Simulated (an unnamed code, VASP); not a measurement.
# Ag in VASP and in the unnamed code

The input INCAR:

```
SYSTEM = Ag
PREC     = Accurate       ! precision mode
ENCUT    = 520            ! plane-wave cutoff, eV
EDIFF    = 1E-6           ! SCF threshold, eV
ISMEAR   = 0              ! smearing method
SIGMA    = 0.15           ! smearing width, eV
LREAL    = .False.        ! projectors in reciprocal space
LASPH    = .True.         ! aspherical terms in the spheres
NELM     = 100            ! most SCF steps
ALGO     = Fast           ! electronic algorithm
ISIF     = 2              ! what is computed and relaxed
LWAVE    = .False.        ! write WAVECAR
LCHARG   = .True.         ! write CHGCAR
GGA      = PS             ! functional
LELF     = .True.         ! ELF
LVHAR    = .True.       
NBANDS   = 18             ! bands
```

Contents of KPOINTS:

```
Automatic mesh
0
Gamma
  24 24 14
  0 0 0
```

POSCAR

```
Ag
1.0
    2.8670626684      0.0000000000      0.0000000000
   -1.4335313342      2.4829491051      0.0000000000
    0.0000000000      0.0000000000      4.3154577346
Ag
2
Direct
    0.3333333333      0.6666666667      0.2500000000
    0.6666666667      0.3333333333      0.7500000000
```

Input for the unnamed code:

```yaml
crystal:
  lattice:
    - [2.8670626684, 0.0, 0.0]
    - [-1.4335313342, 2.4829491051, 0.0]
    - [0.0, 0.0, 4.3154577346]
  atoms:
    - { symbol: Ag, position: [0.3333333333, 0.6666666667, 0.25] }
    - { symbol: Ag, position: [0.6666666667, 0.3333333333, 0.75] }
basis:
  ecutwfc: 420
kpoints:
  mp_grid: { grid: [24, 24, 14] }
hamiltonian:
  xc: pbesol
scf:
  occupations: { method: gaussian, width: 0.15 }
output:
  forces: true
  stress: true
  eigenvalues: true
```

Change from the starting cell: strain +0.000 along x and y, -0.080 along z, atoms carried along.

Alike in both runs: task single point; functional PBEsol; k mesh 24 × 24 × 14; occupations gaussian, width 0.15 eV; no spin polarisation.

|  | VASP | unnamed code |
| --- | --- | --- |
| version | VASP 6.6.1 | unnamed code |
| potentials or method | VASP PAW PBE potentials, release 64 (Ag) | scalar-relativistic, plane waves, PAW |
| plane-wave cutoff (eV) | 520 | 420 |
| valence electrons in the cell | 22 | 38 |

The unnamed code gave:

| Quantity | Value |
| --- | --- |
| gap on the k mesh at the Fermi level (eV) | none |
| pressure (GPa) | 13.7 |
| traceless stress, the component that is largest in VASP (GPa) | 8.74 |

Estimate VASP's values.

gap on the k mesh at the Fermi level (eV): none; pressure (GPa): 13.3; traceless stress, the component that is largest in VASP (GPa): 8.65.

VASP's potentials were made for PBE, not for PBEsol. A gap of «none» marks a metal or a gap that the smearing closes. The functional is the same, so the differences come from potentials, cutoffs and numerics. VASP's potentials hold 22 valence electrons a cell and the unnamed code's 38, so a difference there can come from the potentials and not from the codes.

Time and hardware:

|  | VASP | unnamed code |
| --- | --- | --- |
| wall time | not given | 7.2 s |
| run on | 1 core | 2 threads |
| processor | Intel Xeon 6975P-C (Granite Rapids) | Arm Neoverse V1 |
| launch command | `mpirun -np 1 vasp_std > vasp.out` | `dft run input.yaml --threads 2 --pin off --max-ram 5120MiB --backend cpu --events-out ev --progress --plain --runs-dir out` |

Each time is that of a single run on a shared host, so it is rough. A time includes anything else that the run computed. The unnamed code was a development build. These times show the scale of the cost.
